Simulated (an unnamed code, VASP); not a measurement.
## One calculation of CdS, two programs

```
Cd S
1.0
     0.00000    2.96348    2.96348
     2.96348    0.00000    2.96348
     2.96348    2.96348    0.00000
Cd S
1 1
Direct
  0.00000 0.00000 0.00000
  0.25000 0.25000 0.25000
```

Alike in both runs: functional PBE; k mesh 8 × 8 × 8; occupations gaussian, width 0.02 eV; no spin polarisation.

The unnamed code relaxed the structure, and its values are those at the end. VASP's run is a single point on that final structure, the one shown.

|  | VASP | unnamed code |
| --- | --- | --- |
| version | VASP 6.6.1 | unnamed code |
| potentials or method | VASP PAW PBE potentials, release 64 (Cd, S) | scalar-relativistic, plane waves, PAW |
| plane-wave cutoff (eV) | 500 | 420 |
| valence electrons in the cell | 18 | 26 |

|  | VASP | unnamed code | unnamed code less VASP |
| --- | --- | --- | --- |
| gap on the k mesh at the Fermi level (eV) | 1.04 | 1.04 | -0.003 |
| least direct gap on the mesh (eV) | 1.04 | 1.04 | -0.003 |
| pressure (GPa) | 0.3 | 0.0 | -0.27 |

With one functional, cell and mesh, what is left measures potentials, basis and numerics. VASP's potentials hold 18 valence electrons a cell and the unnamed code's 26, so a difference there can come from the potentials and not from the codes.

Time and hardware:

|  | unnamed code | VASP |
| --- | --- | --- |
| wall time | 3.7 s | not given |
| run on | 2 threads | 1 core |
| processor | AMD EPYC 7R13 (Zen 3) | Intel Xeon 8259CL |
| launch command | `dft run input.yaml --threads 2 --pin off --max-ram 32768MiB --backend cpu --events-out ev --progress --plain --runs-dir out` | `mpirun -np 1 vasp_std > vasp.out` |

Each run was timed once on a host shared with other jobs, which can slow it. The unnamed code's time covers its whole relaxation, of 4 steps. The unnamed code was a development build. These times show the scale of the cost.
